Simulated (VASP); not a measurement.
Wanted: the native input for a VASP 6.6.1 run.

- Task: single point
- Functional: PBEsol
- Potentials or basis: VASP PAW PBE potentials, release 64 (Ta_pv, Si)
- Cutoff: 500 eV
- k mesh: 9 × 9 × 6
- Occupations: gaussian, width 0.1 eV
- Spin: no spin polarisation
- Dipole correction: no
- Further INCAR settings: ALGO = Normal; EDIFF = 1e-06; NBANDS = 38

The structure of TaSi2 lies in POSCAR:

```
TaSi2
1.0
    4.7613605622      0.0000000000      0.0000000000
   -2.3806802811      4.1234592035      0.0000000000
    0.0000000000      0.0000000000      6.5581204410
Ta Si
3 6
Direct
    0.5000000000      0.0000000000      0.0000000000
    0.5000000000      0.5000000000      0.6666666667
    0.0000000000      0.5000000000      0.3333333333
    0.1592624125      0.3185248251      0.0000000000
    0.8407375875      0.1592624125      0.6666666667
    0.6814751749      0.8407375875      0.3333333333
    0.8407375875      0.6814751749      0.0000000000
    0.1592624125      0.8407375875      0.6666666667
    0.3185248251      0.1592624125      0.3333333333
```

The input as run:

INCAR

```
SYSTEM = TaSi2
PREC = Accurate
ENCUT = 500
EDIFF = 1E-6
ISMEAR = 0
SIGMA = 0.1
LREAL = .False.
LASPH = .True.
NELM = 120
ALGO = Normal
ISIF = 2
LWAVE = .False.
LCHARG = .False.
GGA = PS
NBANDS = 38
GGA_COMPAT = .False.
```

KPOINTS

```
regular mesh
0
Gamma
  9 9 6
  0 0 0
```

Potentials or basis: VASP PAW PBE potentials, release 64 (Ta_pv, Si).

Launch:

```bash
$ cat potpaw_PBE.64/Ta_pv/POTCAR potpaw_PBE.64/Si/POTCAR > POTCAR
$ mpirun -np 1 vasp_std > vasp.out
```

It gave:

| Quantity | Value |
| --- | --- |
| Pressure | 0.2 GPa |
| Largest force | 0.005 eV/Å |
| Band gap on the k mesh | zero (an odd number of electrons rules out a gap without spin polarisation) |

Caveat: the PAW data sets were made with another functional, which shifts forces and pressure a little; spin-orbit coupling is left out, which moves the levels of the heavy elements; an odd number of electrons without spin polarisation forces a metal; a magnetic or distorted state may lie lower.

It took 2.9 min on 1 thread of Oxide Virtual Turin-like Processor, with other jobs on the host, peak memory 0.3 GiB.
